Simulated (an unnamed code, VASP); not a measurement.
**Two plane-wave programs on TeWS4**

```
CELL_PARAMETERS angstrom
0.00000 4.07171 4.07171
4.07171 0.00000 4.07171
4.07171 4.07171 0.00000
ATOMIC_POSITIONS crystal
Te 0.25000 0.25000 0.25000
W 0.00000 0.00000 0.00000
S 0.62531 0.62531 0.12408
S 0.62531 0.62531 0.62531
S 0.12408 0.62531 0.62531
S 0.62531 0.12408 0.62531
```

Change from the starting cell: species swapped into the YbInCu4 type (F-43m, No. 216).

Alike in both runs: task relaxation of cell and atoms; functional PBE; k mesh 4 × 4 × 4; occupations gaussian, width 0.1 eV; collinear spin.

|  | VASP | unnamed code |
| --- | --- | --- |
| version | VASP 6.6.1 | unnamed code |
| potentials or method | VASP PAW PBE potentials, release 64 (Te, W_sv, S), cutoff 600 eV | scalar-relativistic, plane waves, PAW |
| valence electrons in the cell | 44 | 54 |

|  | VASP | unnamed code | unnamed code less VASP |
| --- | --- | --- | --- |
| gap on the k mesh at the Fermi level, each at its own relaxed structure (eV) | none | none | - |
| net moment per atom (μB) | 0.00 | 0.13 | +0.135 |
| size of the moment on the site where the two differ most (μB) | 0.00 | 0.84 | +0.843 |
| relaxed volume (Å³/atom) | 17.23 | 17.28 | +0.050 |
| relaxed cell length with the largest relative difference (Å) | 5.268 | 5.273 | +0.0050 |

The net moments are unlike, so the other rows may belong to different states. Site moments also hang on the region over which each program counts them. A gap of «none» marks a metal or a gap that the smearing closes. VASP's potentials hold 44 valence electrons a cell and the unnamed code's 54, so a difference there can come from the potentials and not from the codes. The unnamed code's warnings: no starting moments.

Neither program's run includes spin-orbit coupling. Noted on VASP's run: the volume moved by over 15 %.

How long it took:

- unnamed code: 69 s of wall time on 1 thread of an Intel Xeon at 2.7 GHz, started by `dft run input.yaml --threads 1 --pin off --max-ram 2560MiB --backend cpu --events-out ev --progress --plain --runs-dir out`.

Each time is that of a single run on a host shared with other jobs, which can slow it. The unnamed code's time covers its whole relaxation, of 6 steps. The unnamed code was a development build.
